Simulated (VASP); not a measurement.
Input of a VASP 6.6.1 run:

INCAR

```
ALGO = Normal
EDIFF = 1E-7
ENCUT = 520
GGA = PS
ISIF = 2
ISMEAR = 0
LASPH = True
LCHARG = False
LREAL = False
LWAVE = False
NBANDS = 21
NELM = 80
PREC = Accurate
SIGMA = 0.1
```

The input KPOINTS:

```
k-points
0
Gamma
  18 18 18
```

POSCAR

```
Ti2C
1.0
    1.5136234982      0.8738909342      4.7080689681
   -1.5136234982      0.8738909342      4.7080689681
    0.0000000000     -1.7477818683      4.7080689681
Ti C
2 1
Direct
    0.2470045571      0.2470045571      0.2470045571
    0.7529954429      0.7529954429      0.7529954429
    0.5000000000      0.5000000000      0.5000000000
```

Potentials or basis: VASP PAW PBE potentials, release 64 (Ti_sv, C).

The run is started by

```sh
$ cat potpaw_PBE.64/Ti_sv/POTCAR potpaw_PBE.64/C/POTCAR > POTCAR
$ mpirun -np 1 vasp_std > vasp.out
```

Task: What does it give for the largest force?

Result: 0.027 eV/Å.

Task: Predict the band gap on the k mesh.

Result: Zero (bands 14 and 15 overlap by 1.10 eV).

Task: What does it give for the pressure?

Result: 4.8 GPa.

Forces in eV/Å, atoms in the order of the input:
```
Ti   0.000  0.000  0.027
Ti   0.000  0.000 -0.027
C    0.000  0.000  0.000
```

Caveat: the cell stands under pressure; the PAW data sets were made with another functional, which shifts forces and pressure a little.

Run time: the PBEsol single point behind this (3 atoms in its input) took 53 min (wall time) on one MPI rank of Intel Xeon 8259CL. The host was shared with other jobs, which can slow a run.
